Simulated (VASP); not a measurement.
A run of VASP 6.6.1:

Contents of INCAR:

```
ALGO     = Normal         # electronic algorithm
DIPOL    = 0.5 0.5 0.500
EDIFF    = 1E-6           # SCF threshold, eV
ENCUT    = 520            # plane-wave cutoff, eV
GGA      = PE             # functional
IDIPOL   = 3            
ISIF     = 2              # what is computed and relaxed
ISMEAR   = 0              # smearing method
LASPH    = T              # aspherical terms in the spheres
LCHARG   = F              # write CHGCAR
LDIPOL   = T            
LREAL    = F              # projectors in reciprocal space
LWAVE    = F              # write WAVECAR
NBANDS   = 12             # bands
NELM     = 60             # most SCF steps
PREC     = Accurate       # precision mode
SIGMA    = 0.1            # smearing width, eV
```

File KPOINTS:

```
k-points
0
Gamma
  6 6 1
```

The input POSCAR:

```
Be
1.0
    3.3699540000      0.0000000000      0.0000000000
    0.0000000000      3.3699540000      0.0000000000
    0.0000000000      0.0000000000     14.0000000000
Be
4
Direct
    0.7480774100      0.7480774100      0.5000000000
    0.2519225900      0.2519225900      0.5000000000
    0.7480774100      0.2519225900      0.5000000000
    0.2519225900      0.7480774100      0.5000000000
```

Potentials or basis: VASP PAW PBE potentials, release 64 (Be).

Run with:

```console
$ cat potpaw_PBE.64/Be/POTCAR > POTCAR
$ mpirun -np 1 vasp_std > vasp.out
```

Hardware: 1 thread of Intel Xeon 6975P-C (shared host).

How long does it take, and how much memory?

Wall time 34 s on 1 thread of Intel Xeon 6975P-C, on a shared host, peak memory 0.26 GiB. Counts: scf iterations 20, k points 10.
